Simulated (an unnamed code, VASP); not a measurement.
**One calculation of Na, two programs**

INCAR

```
PREC = Accurate
ENCUT = 520
EDIFF = 1E-6
ISMEAR = -1
SIGMA = 0.1
LREAL = False
LASPH = True
NELM = 60
ALGO = Normal
ISIF = 2
LWAVE = False
LCHARG = False
GGA = CA
NBANDS = 10
```

Contents of KPOINTS:

```
regular mesh
0
Gamma
  18 18 18
```

File POSCAR:

```
Na
1.0
   -2.0814328585      2.0814328585      2.0814328585
    2.0814328585     -2.0814328585      2.0814328585
    2.0814328585      2.0814328585     -2.0814328585
Na
1
Direct
    0.0000000000      0.0000000000      0.0000000000
```

Input for the unnamed code:

```yaml
crystal:
  lattice:
    - [-2.0814328585, 2.0814328585, 2.0814328585]
    - [2.0814328585, -2.0814328585, 2.0814328585]
    - [2.0814328585, 2.0814328585, -2.0814328585]
  atoms:
    - { symbol: Na, position: [0.0, 0.0, 0.0] }
hamiltonian:
  xc: lda
  pseudopotentials:
    kind: paw
    paw:
      Na: "pseudopotentials/Na.paw"
basis:
  ecutwfc: 420
  fft_grid_basis: typed
kpoints:
  mp_grid: { grid: [18, 18, 18], shift: [0, 0, 0] }
magnetization:
  spin_polarized: false
scf:
  occupations: { method: fermi_dirac, width: 0.1 }
output:
  stress: true
```

Alike in both runs: task single point; functional LDA; k mesh 18 × 18 × 18; occupations fermi-dirac, width 0.1 eV; no spin polarisation.

```csv
,VASP,unnamed code
version,VASP 6.6.1,unnamed code
potentials or method,"VASP PAW LDA potentials, release 64 (Na_pv), cutoff 520 eV","plane waves (420 eV) with PAW, scalar-relativistic"
valence electrons in the cell,7,9
```

|  | VASP | unnamed code | unnamed code less VASP |
| --- | --- | --- | --- |
| pressure (GPa) | -0.6 | -0.6 | +0.02 |

LDA's correlation is that of Perdew and Zunger in VASP and of Perdew and Wang (1992) in the unnamed code. VASP's potentials hold 7 valence electrons a cell and the unnamed code's 9, so a difference there can come from the potentials and not from the codes.
